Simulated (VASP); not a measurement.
# RbBr (Cmmm) in VASP: single point with HSE06

Aim: the single point of RbBr with HSE06.

All numbers are computed with VASP 6.6.1; they aren't measurements. Logs are shortened: lines on timing, memory, paths and dates and some standing lists are left out, and cuts for length are marked.

### Step 1. The cell of the first run

Symmetry: Cmmm, No. 65, orthorhombic system. Conventional cell: a = 5.726 Å, b = 5.950 Å, c = 4.128 Å, α = 90.00°, β = 90.00°, γ = 90.00°. Rb (site symmetry mmm) has 8 Br at 3.53 to 3.62 Å and 6 Rb at 4.13 Å within 4.6 Å. Within 4.6 Å of Br (site symmetry mmm) lie 8 Rb at 3.53 to 3.62 Å and 6 Br at 4.13 Å.

### Step 2. Single point, HSE06 (shear xy strain -3.8%)

POSCAR

```
RbBr
1.0
    4.1279266285     -0.0790497949      0.0000000000
   -0.0790497949      4.1279266285      0.0000000000
    0.0000000000      0.0000000000      4.1279266285
Rb Br
1 1
Direct
    0.0000000000      0.0000000000      0.0000000000
    0.5000000000      0.5000000000      0.5000000000
```

INCAR.step1

```
SYSTEM = RbBr
ALGO = Normal ; EDIFF = 1E-5
ENCUT = 520 ; GGA = PE
ISIF = 2 ; ISMEAR = 0
LASPH = .True. ; LCHARG = .False.
LREAL = .False. ; LWAVE = .True.
NBANDS = 15 ; NELM = 80
PREC = Accurate ; SIGMA = 0.01
```

INCAR.step2

```
SYSTEM = RbBr
ALGO = Normal ; EDIFF = 1E-6
ENCUT = 520 ; GGA = PE
HFSCREEN = 0.2079 ; ISIF = 2
ISMEAR = 0 ; ISTART = 1
LASPH = .True. ; LCHARG = .False.
LHFCALC = .True. ; LREAL = .False.
LWAVE = .False. ; NBANDS = 15
NELM = 80 ; PREC = Accurate
PRECFOCK = Normal ; SIGMA = 0.01
```

KPOINTS

```
k-points
0
Gamma
  4 4 4
  0 0 0
```

Potentials or basis: VASP PAW PBE potentials, release 64 (Rb_sv, Br).

Launch:

```
$ cat potpaw_PBE.64/Rb_sv/POTCAR potpaw_PBE.64/Br/POTCAR > POTCAR
$ cp INCAR.step1 INCAR
$ mpirun -np 1 vasp_std > vasp.out
$ cp INCAR.step2 INCAR
$ mpirun -np 1 vasp_std > vasp.out
```

OUTCAR:

```text
SYSTEM = RbBr
   EDIFF = 1E-6
   ENCUT = 520
   GGA = PE
   HFSCREEN = 0.2079
   ISIF = 2
   ISMEAR = 0
   ISTART = 1
   LASPH = .True.
   LHFCALC = .True.
   LREAL = .False.
   NELM = 80
   PREC = Accurate
   PRECFOCK = Normal

 ion  position               nearest neighbor table
   1  0.000  0.000  0.000-   2 3.53   2 3.53   2 3.53   2 3.53   2 3.62   2 3.62   2 3.62   2 3.62

   2  0.500  0.500  0.500-   1 3.53   1 3.53   1 3.53   1 3.53   1 3.62   1 3.62   1 3.62   1 3.62

  LATTYP: Found a base centered orthorhombic cell.
 ALAT       =     5.7259765305
 B/A-ratio  =     1.0390477647
 C/A-ratio  =     0.7209122508

  Lattice vectors:

 A1 = (   4.1279266285,  -0.0790497949,   0.0000000000)
 A2 = (  -0.0790497949,   4.1279266285,   0.0000000000)
 A3 = (   0.0000000000,   0.0000000000,   4.1279266285)

Analysis of symmetry for initial positions (statically):
=====================================================================
 Subroutine PRICEL returns:
 Original cell was already a primitive cell.

 Routine SETGRP: Setting up the symmetry group for a
 base centered orthorhombic supercell.

 Subroutine GETGRP returns: Found  8 space group operations
 (whereof  8 operations were pure point group operations)
 out of a pool of  8 trial point group operations.

The static configuration has the point symmetry D_2h.

Analysis of symmetry for dynamics (positions and initial velocities):
=====================================================================
 Subroutine PRICEL returns:
 Original cell was already a primitive cell.

 Routine SETGRP: Setting up the symmetry group for a
 base centered orthorhombic supercell.

 Subroutine GETGRP returns: Found  8 space group operations
 (whereof  8 operations were pure point group operations)
 out of a pool of  8 trial point group operations.

The dynamic configuration has the point symmetry D_2h.

 Subroutine INISYM returns: Found  8 space group operations
 (whereof  8 operations are pure point group operations),
 and found     1 'primitive' translations

----------------------------------------------------------------------------------------

                                     Primitive cell

  volume of cell :      70.3132

  direct lattice vectors                    reciprocal lattice vectors
     4.127926629 -0.079049795  0.000000000     0.242341240  0.004640835  0.000000000
    -0.079049795  4.127926629  0.000000000     0.004640835  0.242341240  0.000000000
[... 101 lines left out ...]
     AMIX_MAG =   1.60;   BMIX_MAG =  1.00
  volume/ion in A,a.u.               =      35.16       237.25
  Fermi-wavevector in a.u.,A,eV,Ry     =   0.999469  1.888722 13.591378  0.998938
  Thomas-Fermi vector in A             =   2.131761
   LORBIT       =      0    0 simple, 1 ext, 2 COOP (PROOUT), +10 PAW based schemes
   GGA     = PE    functional components
   LHFCALC =     T    Hartree Fock is set to
   PRECFOCK=normal    Normal, Fast or Accurate (Low or Medium for compatibility)
   ENCUT4O =  -1.0   cutoff for four orbital integrals eV
   NKREDX  =     1    reduce k-point grid by
   NKREDY  =     1    reduce k-point grid by
   NKREDZ  =     1    reduce k-point grid by
   AEXX    =    0.2500 exact exchange contribution
   HFSCREEN=    0.2079 screening length (either q_TF or 0.3 A-1)
   HFSCREENC=   0.2079 screening length for correlation (either q_TF or 0.3 A-1)
   ENCUTFOCK=  -1.0 apply spherical cutoff to Coloumb kernel
   IVDW    =     0    specifies the selected vdW correction
   LEPSILON=     F    determine dielectric tensor
   LRPA    =     F    only Hartree local field effects (RPA)
 non-spin polarized calculation
 Gauss-broadening in eV      SIGMA  =   0.01
  energy-cutoff  :      520.00
  volume of cell :       70.31
 maximum number of plane-waves:      1914
 NGX is ok and might be reduce to    32

 number of electron      16.0000003 magnetization

 Free energy of the ion-electron system (eV)
  ---------------------------------------------------
  ext. energy  EPLUGINS =         0.00000000
  ---------------------------------------------------
  free energy    TOTEN  =        -6.96459148 eV

  energy without entropy =       -6.96459148  energy(sigma->0) =       -6.96459148

 E-fermi :  -1.4022     XC(G=0):  -6.6280

 val. band max:       -1.5157527188   @ k =   0.5000   0.0000   0.5000
 cond. band min:       3.7457371771   @ k =   0.0000   0.0000   0.0000
 fundamental gap:      5.2614898959
 Fermi energy:        -1.4022292725

 k-point     1 :       0.0000    0.0000    0.0000
  band No.  band energies     occupation
      1     -28.3392      2.00000
      2     -15.1913      2.00000
      3     -11.1624      2.00000
      4     -11.1558      2.00000
      5     -11.1504      2.00000
      6      -1.6926      2.00000
      7      -1.6799      2.00000
      8      -1.6650      2.00000
      9       3.7457      0.00000
     10       5.2467      0.00000
     11       5.2561      0.00000
     12       9.7556      0.00000
     13       9.8485      0.00000
     14      10.0217      0.00000
[... 347 lines left out ...]
      2     -14.8610      2.00000
      3     -11.3950      2.00000
      4     -11.3803      2.00000
      5     -11.3701      2.00000
      6      -2.9361      2.00000
      7      -2.9325      2.00000
      8      -2.9249      2.00000
      9       7.7474      0.00000
     10       7.9372      0.00000
     11       8.1268      0.00000
     12       9.1070      0.00000
     13       9.2922      0.00000
     14       9.4897      0.00000
     15      12.2537      0.00000

------------------------ aborting loop because EDIFF is reached ----------------------------------------

  FORCE on cell =-STRESS in cart. coord.  units (eV):
  Direction    XX          YY          ZZ          XY          YZ          ZX
  --------------------------------------------------------------------------------------
  -------------------------------------------------------------------------------------
  Total        0.2103447      0.2103447      0.2133344      0.1072774      0.0000000      0.0000000
  in kB        4.7929793      4.7929793      4.8611045      2.4444549      0.0000000      0.0000000
  external PRESSURE =       4.8156877 kB  Pullay stress =       0.0000000 kB

 VOLUME and BASIS-vectors are now :
 -----------------------------------------------------------------------------
  energy-cutoff  :      520.00
  volume of cell :       70.31
      direct lattice vectors                 reciprocal lattice vectors
     4.127926629 -0.079049795  0.000000000     0.242341240  0.004640835  0.000000000
    -0.079049795  4.127926629  0.000000000     0.004640835  0.242341240  0.000000000
     0.000000000  0.000000000  4.127926629     0.000000000  0.000000000  0.242252368

 POSITION                                       TOTAL-FORCE (eV/Angst)
 -----------------------------------------------------------------------------------
      0.00000      0.00000      0.00000         0.000000     -0.000000      0.000000
      2.02444      2.02444      2.06396        -0.000000      0.000000      0.000000
 -----------------------------------------------------------------------------------
    total drift:                               -0.000000     -0.000001     -0.000000

  FREE ENERGIE OF THE ION-ELECTRON SYSTEM (eV)
  ---------------------------------------------------
  free  energy   TOTEN  =        -6.9645914841 eV

  energy  without entropy=       -6.9645914841  energy(sigma->0) =       -6.96459148
```

Run time: 7.6 min. Hardware: 1 thread of Intel Xeon Platinum 8488C (Sapphire Rapids), shared host; peak memory 0.3 GiB.

What came out:

```
Free energy            : -6.9646 eV
Pressure               : 0.5 GPa
Band gap on the k mesh : 5.26 eV (least direct gap 5.41 eV)
```

Stress tensor (GPa, compression positive):
```
0.48 0.24 0.00
0.24 0.48 0.00
0.00 0.00 0.49
```

Caveat: the cell differs from its parent crystal (shear xy strain -3.8%); the structure was generated, so it needn't be the stable form of RbBr; the PAW data sets were made with another functional, which shifts forces and pressure a little.
